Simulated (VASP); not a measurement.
Input of a VASP 6.6.1 run:

Contents of INCAR:

```
ALGO = Normal
EDIFF = 1E-6
ENCUT = 520
GGA = PE
GGA_COMPAT = F
ISIF = 2
ISMEAR = -1
LASPH = T
LCHARG = F
LREAL = F
LWAVE = F
NBANDS = 84
NELECT = 130.0
NELM = 120
PREC = Accurate
SIGMA = 0.01
```

Contents of KPOINTS:

```
Automatic mesh
0
Gamma
  1 1 1
  0.25 0.25 0.25
```

Contents of POSCAR:

```
ZnSi11N15
1.0
    7.6633883300      0.0000000000      0.0000000000
   -3.8316941700      6.6366889800      0.0000000000
    0.0000000000      0.0000000000      5.8522780000
Si N Zn
11 15 1
Direct
    0.2416073196      0.8255117901      0.3633470590
    0.4072168994      0.2386000014      0.1217898398
    0.8323156096      0.6065217177      0.1282854300
    0.1762774505      0.4063488598      0.3682560876
    0.6049522423      0.7790517253      0.3740934727
    0.7707810126      0.1850487500      0.1247519342
    0.2396028067      0.8207044230      0.8909170070
    0.8369647621      0.6056777728      0.6272067048
    0.1771931129      0.4030793078      0.8748516390
    0.6058527674      0.7791590077      0.8734009218
    0.7836456908      0.1818287709      0.6251090601
    0.3418667857      0.6716297861      0.3704806915
    0.6719548311      0.3473992840      0.1297096618
    0.9826123880      0.6909701530      0.3786622918
    0.3207014946      0.9781404582      0.1246786294
    0.6773981415      0.7106861590      0.1239918883
    0.3183995467      0.2959237665      0.3553821264
    0.0299571044      0.3521058478      0.1214677430
    0.7030738260      0.0382775207      0.3747270721
    0.3420507969      0.6701359689      0.8700499190
    0.9824734619      0.6905393659      0.8774863395
    0.7012756769      1.3496781342      0.6301236886
    0.6795491235      0.7094527127      0.6240197407
    0.3164962862      0.2912565295      0.8884938480
    0.0427415054      0.3344099756      0.6213307023
    0.7041132002      0.0379972605      0.8746055809
    0.4185462922      0.2443242413      0.6198531580
```

Potentials or basis: VASP PAW PBE potentials, release 64 (Si, N, Zn).

The run is started by

```bash
$ cat potpaw_PBE.64/Si/POTCAR potpaw_PBE.64/N/POTCAR potpaw_PBE.64/Zn/POTCAR > POTCAR
$ mpirun -np 1 vasp_std > vasp.out
```

(1) What does it give for the largest force?

Answers

(1) 0.385 eV/Å.

Caveat: the cell carries a net charge on a neutralising background, which shifts energy and pressure.

Run time: the PBE single point behind this (27 atoms in its input) took 4.3 min on one MPI rank of Intel Xeon Platinum 8375C (Ice Lake). The host was shared with other jobs.
